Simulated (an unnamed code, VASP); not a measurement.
## SnO2 in VASP and in the unnamed code

File INCAR:

```
SYSTEM = SnO2
  PREC = Accurate
  ENCUT = 520
  EDIFF = 1E-7
  ISMEAR = -1
  SIGMA = 0.02
  LREAL = .FALSE.
  LASPH = .TRUE.
  NELM = 60
  ALGO = Normal
  ISIF = 2
  LWAVE = .FALSE.
  LCHARG = .FALSE.
  LDIPOL = .TRUE.
  IDIPOL = 3
  DIPOL = 0.5 0.5 0.312
  GGA = PE
  NBANDS = 20
```

Contents of KPOINTS:

```
Automatic mesh
0
G
  12 12 1
  0 0 0
```

Contents of POSCAR:

```
SnO2
1.0
    3.0314776121      0.0000000000      0.0000000000
   -1.5157388060      2.6253366231      0.0000000000
    0.0000000000      0.0000000000     28.8864204808
Sn O
1 2
Direct
    0.3333333333      0.6666666667      0.3115650832
    0.6666666667      0.3333333333      0.3534861056
    0.6666666667      0.3333333333      0.2696440608
```

Input for the unnamed code:

```yaml
crystal:
  lattice:
    - [3.0314776121, 0.0, 0.0]
    - [-1.515738806, 2.6253366231, 0.0]
    - [0.0, 0.0, 28.8864204808]
  atoms:
    - { symbol: Sn, position: [0.3333333333, 0.6666666667, 0.3115650832] }
    - { symbol: O, position: [0.6666666667, 0.3333333333, 0.3534861056] }
    - { symbol: O, position: [0.6666666667, 0.3333333333, 0.2696440608] }
  periodic: [true, true, false]
kpoints:
  mp_grid: { grid: [12, 12, 1] }
  band_path:
    path: [[0.0, 0.0, 0.0], [0.5, 0.0, 0.0], [0.3333333333, 0.3333333333, 0.0]]
    npoints: 1
hamiltonian:
  xc: pbe
scf:
  occupations: { method: fermi_dirac, width: 0.02 }
  n_extra_bands: 4
output:
  forces: true
  stress: true
  eigenvalues: true
```

Change from the starting cell: hydrostatic strain -1.0%.

Alike in both runs: task single point; functional PBE; k mesh 12 × 12 × 1; occupations fermi-dirac, width 0.02 eV; no spin polarisation.

|  | VASP | unnamed code |
| --- | --- | --- |
| version | VASP 6.6.1 | unnamed code |
| potentials or method | VASP PAW PBE potentials, release 64 (Sn_d, O) | plane waves, PAW |
| plane-wave cutoff (eV) | 520 | 420 |
| valence electrons in the cell | 26 | 26 |

```csv
,VASP,unnamed code,unnamed code less VASP
gap on the k mesh at the Fermi level (eV),0.77,0.81,+0.037
rms of the force components (eV/Å),0.347,0.309,-0.0378
```

Atom by atom the forces differ by 0.038 eV/Å (rms over components).

How long it took:

- unnamed code: 2.6 s of wall time on 4 threads of an Arm Neoverse V2, started by `dft run input.yaml --threads 4 --pin off --max-ram 5529MiB --backend cpu --events-out ev --progress --plain --runs-dir out`.

Each time is that of a single run on a host shared with other jobs, which can slow it. A time includes anything else that the run computed. The unnamed code was a development build. These times show the scale of the cost.
